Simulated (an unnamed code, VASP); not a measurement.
**GaBAs2 in VASP and in the unnamed code**

```
CELL_PARAMETERS angstrom
1.87629 1.11647 6.12991
-1.81879 1.01689 6.12991
-0.05749 -2.13335 6.12991
ATOMIC_POSITIONS crystal
B 0.00175 0.99559 0.99691
Ga 0.49162 0.50699 0.49925
As 0.36725 0.36602 0.36742
As 0.88939 0.88140 0.88641
```

Change from the starting cell: shear_xy strain +5.4%.

Alike in both runs: task single point; functional PBE; k mesh 8 × 8 × 8; occupations fermi-dirac, width 0.02 eV; no spin polarisation.

```csv
,VASP,unnamed code
version,VASP 6.6.1,unnamed code
potentials or method,"VASP PAW PBE potentials, release 64 (B, Ga_d, As)","plane waves, PAW"
plane-wave cutoff (eV),520,420
valence electrons in the cell,26,46
```

|  | VASP | unnamed code | unnamed code less VASP |
| --- | --- | --- | --- |
| pressure (GPa) | 3.0 | 2.7 | -0.29 |
| traceless stress, the component that is largest in VASP (GPa) | -3.39 | -3.38 | +0.009 |
| rms of the force components (eV/Å) | 0.091 | 0.092 | +0.0007 |

Atom by atom the forces differ by 0.013 eV/Å (rms over components). VASP's potentials hold 26 valence electrons a cell and the unnamed code's 46, so a difference there can come from the potentials and not from the codes.

How long it took:

- unnamed code: 19 s of wall time on 4 threads (processor not recorded), started by `dft run input.yaml --threads 4 --pin off --max-ram 3686MiB --backend cpu --events-out ev --progress --plain --runs-dir out`.

Each run was timed once on a host shared with other jobs, which can slow it. A run may also have computed things that aren't shown. The unnamed code was a development build. These times show the scale of the cost.
